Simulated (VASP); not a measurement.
# NiO2 (C2/m) in VASP: further runs

The runs below take NiO2 through single point, relaxation of cell and atoms, with r2SCAN.

Everything below comes from runs of VASP 6.6.1. Logs are shortened: lines on timing, memory, paths and dates and some standing lists are left out, and cuts for length are marked.

**1. The cell of the first run**

It takes space group C2/m (No. 12, monoclinic). Conventional cell: a = 4.809 Å, b = 2.777 Å, c = 4.879 Å, α = 90.00°, β = 109.03°, γ = 90.00°. Within 2.5 Å of Ni (site symmetry 2/m) lie 6 O at 1.86 Å. Within 2.5 Å of O (site symmetry m) lie 3 Ni at 1.86 Å and 3 O at 2.47 Å.

**2. Single point, r2SCAN**

File POSCAR:

```
NiO2
1.0
    2.4044293835     -1.3882821112     -0.0013114113
    2.4044293835      1.3882821112     -0.0013114113
   -1.5879950192      0.0000000000      4.6133732658
Ni O
1 2
Direct
    0.0000000000      0.0000000000      0.0000000000
    0.7339935522      0.7339935522      0.2035761302
    0.2660064478      0.2660064478      0.7964238698
```

File INCAR.step1:

```
PREC = Accurate ; ENCUT = 660
ISMEAR = 0 ; SIGMA = 0.02
LREAL = F ; LASPH = T
NELM = 120 ; NBANDS = 22
GGA = PE ; ALGO = Normal
EDIFF = 1E-5 ; LWAVE = T
LCHARG = F ; GGA_COMPAT = F
```

File INCAR.step2:

```
PREC = Accurate ; ENCUT = 660
EDIFF = 1E-6 ; ISMEAR = 0
SIGMA = 0.02 ; LREAL = F
LASPH = T ; NELM = 120
ALGO = Normal ; ISIF = 2
LWAVE = F ; LCHARG = F
METAGGA = R2SCAN ; LMIXTAU = T
NBANDS = 22 ; ISTART = 1
GGA_COMPAT = F
```

File KPOINTS:

```
Automatic mesh
0
Gamma
  12 12 6
```

Potentials or basis: VASP PAW PBE potentials, release 64 (Ni_sv_GW, O).

Started as:

```sh
> cat potpaw_PBE.64/Ni_sv_GW/POTCAR potpaw_PBE.64/O/POTCAR > POTCAR
> cp INCAR.step1 INCAR
> mpirun -np 1 vasp_std > vasp.out
> cp INCAR.step2 INCAR
> mpirun -np 1 vasp_std > vasp.out
```

OUTCAR:

```text
PREC = Accurate
   ENCUT = 660
   EDIFF = 1E-6
   ISMEAR = 0
   LREAL = F
   LASPH = T
   NELM = 120
   ISIF = 2
   METAGGA = R2SCAN
   ISTART = 1

 ion  position               nearest neighbor table
   1  0.000  0.000  0.000-   2 1.86   3 1.86   2 1.86   2 1.86   3 1.86   3 1.86
   2  0.734  0.734  0.204-   1 1.86   1 1.86   1 1.86
   3  0.266  0.266  0.796-   1 1.86   1 1.86   1 1.86

  LATTYP: Found a base centered monoclinic cell.
 ALAT       =     4.8088594823
 B/A-ratio  =     0.5773851851
 C/A-ratio  =     1.0145920814
 COS(beta)  =    -0.3259891289

  Lattice vectors:

 A1 = (   2.4044293835,  -1.3882821112,  -0.0013114113)
 A2 = (   2.4044293835,   1.3882821112,  -0.0013114113)
 A3 = (  -1.5879950192,   0.0000000000,   4.6133732658)

Analysis of symmetry for initial positions (statically):
=====================================================================
 Subroutine PRICEL returns:
 Original cell was already a primitive cell.

 Routine SETGRP: Setting up the symmetry group for a
 base centered monoclinic supercell.

 Subroutine GETGRP returns: Found  4 space group operations
 (whereof  4 operations were pure point group operations)
 out of a pool of  4 trial point group operations.

The static configuration has the point symmetry C_2h.

Analysis of symmetry for dynamics (positions and initial velocities):
=====================================================================
 Subroutine PRICEL returns:
 Original cell was already a primitive cell.

 Routine SETGRP: Setting up the symmetry group for a
 base centered monoclinic supercell.

 Subroutine GETGRP returns: Found  4 space group operations
 (whereof  4 operations were pure point group operations)
 out of a pool of  4 trial point group operations.

The dynamic configuration has the point symmetry C_2h.

 Subroutine INISYM returns: Found  4 space group operations
 (whereof  4 operations are pure point group operations),
 and found     1 'primitive' translations

----------------------------------------------------------------------------------------

                                     Primitive cell

  volume of cell :      30.7933

  direct lattice vectors                    reciprocal lattice vectors
     2.404429384 -1.388282111 -0.001311411     0.207988594 -0.360157346  0.071592918
     2.404429384  1.388282111 -0.001311411     0.207988594  0.360157346  0.071592918
    -1.587995019  0.000000000  4.613373266     0.000118247  0.000000000  0.216801832

  length of vectors
     2.776438294  2.776438294  4.879030751     0.422016723  0.422016723  0.216801864

  position of ions in fractional coordinates (direct lattice)
     0.000000000  0.000000000  0.000000000
     0.733993552  0.733993552  0.203576130
     0.266006448  0.266006448  0.796423870

  ion indices of the primitive-cell ions
   primitive index   ion index
                 1           1
                 2           2
                 3           3

----------------------------------------------------------------------------------------

 KPOINTS: Automatic mesh

Automatic generation of k-mesh.
 Grid dimensions read from file:
 generate k-points for:   12   12    6

 Generating k-lattice:

  Cartesian coordinates                     Fractional coordinates (reciprocal lattice)
     0.017332383 -0.030013112  0.005966076     0.083333333  0.000000000  0.000000000
     0.017332383  0.030013112  0.005966076     0.000000000  0.083333333  0.000000000
     0.000019708  0.000000000  0.036133639     0.000000000  0.000000000  0.166666667

  Length of vectors
     0.035168060  0.035168060  0.036133644

  Shift w.r.t. Gamma in fractional coordinates (k-lattice)
     0.000000000  0.000000000  0.000000000

 Subroutine IBZKPT returns following result:
 ===========================================

 Found    242 irreducible k-points:

 Following reciprocal coordinates:
            Coordinates               Weight
  0.000000  0.000000  0.000000      1.000000
  0.083333 -0.000000 -0.000000      4.000000
  0.166667 -0.000000  0.000000      4.000000
  0.250000 -0.000000  0.000000      4.000000
  0.333333  0.000000  0.000000      4.000000
  0.416667  0.000000 -0.000000      4.000000
[... 16 lines left out ...]
  0.500000  0.166667 -0.000000      4.000000
 -0.416667  0.166667  0.000000      4.000000
 [... further k-points ...]
   k-points           NKPTS =    242   k-points in BZ     NKDIM =    242   number of bands    NBANDS=     22
   number of dos      NEDOS =    301   number of ions     NIONS =      3
   total plane-waves  NPLWV =  24192
   dimension x,y,z NGX =    24 NGY =   24 NGZ =   42
   dimension x,y,z NGXF=    48 NGYF=   48 NGZF=   84
   ions per type =               1   2
   NGX,Y,Z   is equivalent  to a cutoff of  14.37, 14.37, 14.31 a.u.
   NGXF,Y,Z  is equivalent  to a cutoff of  28.74, 28.74, 28.62 a.u.
 SYSTEM =  unknown system
   PREC   = accura    normal or accurate (medium, high low for compatibility)
   ISTART =      1    job   : 0-new  1-cont  2-samecut
   ICHARG =      0    charge: 1-file 2-atom 10-const
   ISPIN  =      1    spin polarized calculation?
   LNONCOLLINEAR =      F non collinear calculations
   LSORBIT =      F    spin-orbit coupling
   LASPH  =      T    aspherical Exc in radial PAW
   ENCUT  =  660.0 eV  48.51 Ry    6.96 a.u.   5.82  5.82 10.22*2*pi/ulx,y,z
   NELM   =    120;   NELMIN=  2; NELMDL=  0     # of ELM steps
   EDIFF  = 0.1E-05   stopping-criterion for ELM
   LREAL  =      F    real-space projection
   EDIFFG = 0.1E-04   stopping-criterion for IOM
   NSW    =      0    number of steps for IOM
   IBRION =     -1    ionic relax: 0-MD 1-quasi-New 2-CG
   NFREE  =      0    steps in history (QN), initial steepest desc. (CG)
   ISIF   =      2    stress and relaxation
   ISYM   =      2    0-nonsym 1-usesym 2-fastsym
   POTIM  = 0.5000    time-step for ionic-motion
   TEBEG  =    0.0;   TEEND  =   0.0 temperature during run
   PSTRESS=    0.0 pullay stress
   NELECT =      30.0000    total number of electrons
   NUPDOWN=      -1.0000    fix difference up-down
   EMIN   =  10.00;   EMAX   =-10.00  energy-range for DOS
   EFERMI =   0.00;   METHOD = LEGACY
   ISMEAR =     0;   SIGMA  =   0.02  broadening in eV -4-tet -1-fermi 0-gaus
   EFERMI_NEDOS =   21; number of points for ismear=-14 and -15
   IALGO  =     38    algorithm
   IMIX   =      4    mixing-type and parameters
     AMIX     =   0.40;   BMIX     =  1.00
     AMIX_MAG =   1.60;   BMIX_MAG =  1.00
  volume/ion in A,a.u.               =      10.26        69.27
  Fermi-wavevector in a.u.,A,eV,Ry     =   1.622917  3.066868 35.835836  2.633860
  Thomas-Fermi vector in A             =   2.716452
   LORBIT       =      0    0 simple, 1 ext, 2 COOP (PROOUT), +10 PAW based schemes
   METAGGA = R2SCAN    functional components
   LHFCALC =     F    Hartree Fock is set to
   AEXX    =    0.0000 exact exchange contribution
   IVDW    =     0    specifies the selected vdW correction
   LEPSILON=     F    determine dielectric tensor
   LRPA    =     F    only Hartree local field effects (RPA)
 non-spin polarized calculation
 Gauss-broadening in eV      SIGMA  =   0.02
  energy-cutoff  :      660.00
  volume of cell :       30.79
 maximum number of plane-waves:      1204
   NGX = 11   NGY = 11   NGZ = 21

 number of electron      29.9999999 magnetization

 Free energy of the ion-electron system (eV)
  ---------------------------------------------------
  ext. energy  EPLUGINS =         0.00000000
  ---------------------------------------------------
  free energy    TOTEN  =       -27.55964366 eV

  energy without entropy =      -27.55964366  energy(sigma->0) =      -27.55964366

 E-fermi :   2.0021     XC(G=0): -11.8416

 val. band max:        1.7388072788   @ k =  -0.0833   0.0833   0.5000
 cond. band min:       3.1988162145   @ k =   0.2500   0.2500   0.5000
 fundamental gap:      1.4600089356
 Fermi energy:         2.0021370241

 k-point     1 :       0.0000    0.0000    0.0000
  band No.  band energies     occupation
      1    -106.1225      2.00000
      2     -65.0809      2.00000
      3     -65.0806      2.00000
      4     -64.8330      2.00000
      5     -18.8584      2.00000
      6     -16.3453      2.00000
[... 14 lines left out ...]
     21      22.8207      0.00000
     22      22.8259      0.00000

 k-point     2 :       0.0833   -0.0000   -0.0000
  band No.  band energies     occupation
      1    -106.1219      2.00000
      2     -65.0843      2.00000
      3     -65.0815      2.00000
      4     -64.8323      2.00000
      5     -18.7634      2.00000
      6     -16.3539      2.00000
[... 14 lines left out ...]
     21      22.0706      0.00000
     22      23.0629      0.00000

 k-point     3 :       0.1667   -0.0000    0.0000
  band No.  band energies     occupation
      1    -106.1210      2.00000
      2     -65.0944      2.00000
      3     -65.0839      2.00000
      4     -64.8307      2.00000
      5     -18.4929      2.00000
      6     -16.3808      2.00000
[... 14 lines left out ...]
     21      20.6787      0.00000
     22      22.9031      0.00000

 k-point     4 :       0.2500   -0.0000    0.0000
  band No.  band energies     occupation
      1    -106.1196      2.00000
      2     -65.1082      2.00000
      3     -65.0872      2.00000
      4     -64.8285      2.00000
      5     -18.0903      2.00000
      6     -16.4299      2.00000
[... 14 lines left out ...]
     21      19.5671      0.00000
     22      21.5337      0.00000

 k-point     5 :       0.3333    0.0000    0.0000
  band No.  band energies     occupation
      1    -106.1186      2.00000
      2     -65.1223      2.00000
      3     -65.0905      2.00000
      4     -64.8265      2.00000
      5     -17.6275      2.00000
      6     -16.5099      2.00000
[... 417 lines left out ...]
 k-point    22 :       0.4167    0.1667    0.0000
  band No.  band energies     occupation
      1    -106.1180      2.00000
      2     -65.1221      2.00000
      3     -65.0967      2.00000
      4     -64.8257      2.00000
      5     -17.4505      2.00000
      6     -16.5376      2.00000
[... 14 lines left out ...]
     21      19.2740      0.00000
     22      19.9667      0.00000

 k-point    23 :       0.5000    0.1667   -0.0000
  band No.  band energies     occupation
      1    -106.1173      2.00000
      2     -65.1288      2.00000
      3     -65.1008      2.00000
      4     -64.8245      2.00000
      5     -17.0764      2.00000
      6     -16.6382      2.00000
[... 14 lines left out ...]
     21      19.4409      0.00000
     22      19.8325      0.00000

 k-point    24 :      -0.4167    0.1667    0.0000
  band No.  band energies     occupation
      1    -106.1168      2.00000
      2     -65.1309      2.00000
      3     -65.1024      2.00000
      4     -64.8240      2.00000
      5     -16.8431      2.00000
      6     -16.7666      2.00000
[... 14 lines left out ...]
     21      19.3126      0.00000
     22      20.0324      0.00000

 [... further k-points ...]

------------------------ aborting loop because EDIFF is reached ----------------------------------------

  FORCE on cell =-STRESS in cart. coord.  units (eV):
  Direction    XX          YY          ZZ          XY          YZ          ZX
  --------------------------------------------------------------------------------------
  -------------------------------------------------------------------------------------
  Total        0.0011783     -0.0034969     -0.1646701      0.0000000      0.0000000     -0.0021333
  in kB        0.0613048     -0.1819459     -8.5677856      0.0000000      0.0000000     -0.1109982
  external PRESSURE =      -2.8961422 kB  Pullay stress =       0.0000000 kB

 VOLUME and BASIS-vectors are now :
 -----------------------------------------------------------------------------
  energy-cutoff  :      660.00
  volume of cell :       30.79
      direct lattice vectors                 reciprocal lattice vectors
     2.404429384 -1.388282111 -0.001311411     0.207988594 -0.360157346  0.071592918
     2.404429384  1.388282111 -0.001311411     0.207988594  0.360157346  0.071592918
    -1.587995019  0.000000000  4.613373266     0.000118247  0.000000000  0.216801832

 POSITION                                       TOTAL-FORCE (eV/Angst)
 -----------------------------------------------------------------------------------
      0.00000      0.00000      0.00000         0.000000      0.000000      0.000000
      3.20639      0.00000      0.93725        -0.000108      0.000000      0.061082
      0.01447      0.00000      3.67350         0.000108      0.000000     -0.061082
 -----------------------------------------------------------------------------------
    total drift:                                0.000000     -0.000000     -0.000000

  FREE ENERGIE OF THE ION-ELECTRON SYSTEM (eV)
  ---------------------------------------------------
  free  energy   TOTEN  =       -27.5596436646 eV

  energy  without entropy=      -27.5596436646  energy(sigma->0) =      -27.55964366
```

Run time: 5.2 min. Hardware: 1 thread of Intel Xeon 6975P-C (Granite Rapids), shared host; peak memory 0.38 GiB.

Results:

```yaml
Free_energy: -27.5596 eV
Pressure: -0.3 GPa
Largest_force: 0.061 eV/Å
Band_gap_on_the_k_mesh: 1.46 eV (least direct gap 1.67 eV)
```

Forces in eV/Å, atoms in the order of the input:
```
Ni   0.000  0.000  0.000
O    0.000  0.000  0.061
O    0.000  0.000 -0.061
```

Caveat: the PAW data sets were made with another functional, which shifts forces and pressure a little. Spin polarisation is off, so any magnetic state and its effect on volume and gap are missing.

**3. Relaxation of cell and atoms, r2SCAN**

This run uses another cell than the first one, of 10.35 Å³/atom.

File POSCAR:

```
NiO2
1.0
    2.4377000000     -1.4070500000      0.0000000000
    2.4377000000      1.4070500000      0.0000000000
   -1.6073200000      0.0000000000      4.5253100000
Ni O
1 2
Direct
    0.0000000000      0.0000000000      0.0000000000
    0.7380000000      0.7380000000      0.2310000000
    0.2620000000      0.2620000000      0.7690000000
```

File INCAR.step1:

```
SYSTEM = NiO2
PREC = Accurate ; ENCUT = 660
ISMEAR = 0 ; SIGMA = 0.1
LREAL = .False. ; LASPH = .True.
NELM = 120 ; GGA = PE
ALGO = Normal ; EDIFF = 1E-5
LWAVE = .True. ; LCHARG = .False.
GGA_COMPAT = .False. ; IBRION = 2
ISIF = 3 ; EDIFFG = -0.005
NELMIN = 4 ; NSW = 100
```

File INCAR.step2:

```
SYSTEM = NiO2
PREC = Accurate ; ENCUT = 660
EDIFF = 1E-7 ; ISMEAR = 0
SIGMA = 0.1 ; LREAL = .False.
LASPH = .True. ; NELM = 120
ALGO = Normal ; ISIF = 3
LWAVE = .False. ; LCHARG = .False.
METAGGA = R2SCAN ; LMIXTAU = .True.
IBRION = 2 ; NSW = 100
EDIFFG = -0.05 ; ISTART = 1
GGA_COMPAT = .False. ; NELMIN = 4
```

File KPOINTS:

```
Automatic mesh
0
Gamma
  8 8 4
  0 0 0
```

Potentials or basis: VASP PAW PBE potentials, release 64 (Ni_sv_GW, O).

Started as:

```sh
> cat potpaw_PBE.64/Ni_sv_GW/POTCAR potpaw_PBE.64/O/POTCAR > POTCAR
> cp INCAR.step1 INCAR
> mpirun -np 1 vasp_std > vasp.out
> cp INCAR.step2 INCAR
> mpirun -np 1 vasp_std > vasp.out
```

Run time: 53 min. Hardware: 1 thread of Intel Xeon Platinum 8375C at 2.90GHz (Ice Lake), shared host; peak memory 0.24 GiB.

The run converged. Its results:

```
Free energy                           : -27.5677 eV
Relaxed volume                        : 9.83 Å³/atom
Relaxed cell                          : a = 2.779 Å, b = 2.779 Å, c = 4.674 Å, α = 106.64°, β = 106.64°, γ = 59.95°
Space group after relaxing (to 0.1 Å) : R-3m (No. 166)
Energy gained by relaxing             : 98.4 meV/atom
Ionic steps                           : 15
Pressure after relaxing               : 0.5 GPa
Largest force after relaxing          : 0.024 eV/Å
Band gap on the k mesh                : 1.38 eV (least direct gap 1.58 eV)
```

Forces in eV/Å, atoms in the order of the input:
```
Ni   0.000  0.000  0.000
O   -0.003  0.000  0.024
O    0.003  0.000 -0.024
```

Stress tensor (GPa, compression positive):
```
 0.21  0.00 -0.21
 0.00  0.56  0.00
-0.21  0.00  0.59
```

Step by step:
```tsv
step	energy change (eV)	largest force (eV/Å)	pressure (GPa)	volume (Å³)
1	0.0000	2.1714	-19.08	31.04
2	0.2231	2.9461	45.98	25.82
3	-0.2707	0.4431	1.70	28.60
4	-0.2712	0.3736	2.74	28.52
5	-0.2907	0.1519	0.60	28.97
6	-0.2908	0.1540	0.54	28.99
7	-0.2926	0.0905	-0.21	29.19
8	-0.2929	0.0598	0.01	29.13
9	-0.2935	0.0285	0.36	29.16
10	-0.2938	0.0320	0.78	29.17
11	-0.2939	0.0874	1.46	29.21
12	-0.2939	0.0653	1.23	29.20
13	-0.2942	0.0609	1.16	29.23
14	-0.2947	0.0478	0.90	29.32
15	-0.2953	0.0242	0.45	29.49
```

Final structure:
```xyz
3
Lattice="2.4076 -1.3885 0.0115 2.4076 1.3885 0.0115 -1.5658 0.0000 4.4040" Properties=species:S:1:pos:R:3 pbc="T T T"
Ni    0.0000    0.0000    0.0000
O     3.2065    0.0000    0.9529
O     0.0429    0.0000    3.4741
```

Levels at points of the mesh, in eV from the valence-band top:
```tsv
k point	band 13	band 14	band 15	band 16	band 17	band 18
(0.00, 0.00, 0.00)	-0.91	-0.52	-0.43	2.70	2.71	8.95
(0.50, 0.00, 0.00)	-1.96	-1.82	-1.11	1.85	2.55	14.05
(0.50, 0.50, 0.00)	-1.85	-1.61	-1.27	2.21	2.68	13.14
(0.00, 0.00, 0.50)	-1.00	-1.00	-0.15	2.74	2.74	11.24
(0.50, 0.00, 0.50)	-1.85	-1.55	-1.28	2.20	2.68	13.10
(0.50, 0.50, 0.50)	-1.91	-1.82	-1.13	1.84	2.55	14.14
```

Caveat: the PAW data sets were made with another functional, which shifts forces and pressure a little; the relaxation stopped at a loose force limit of 0.05 eV/Å, so its end isn't a converged minimum.
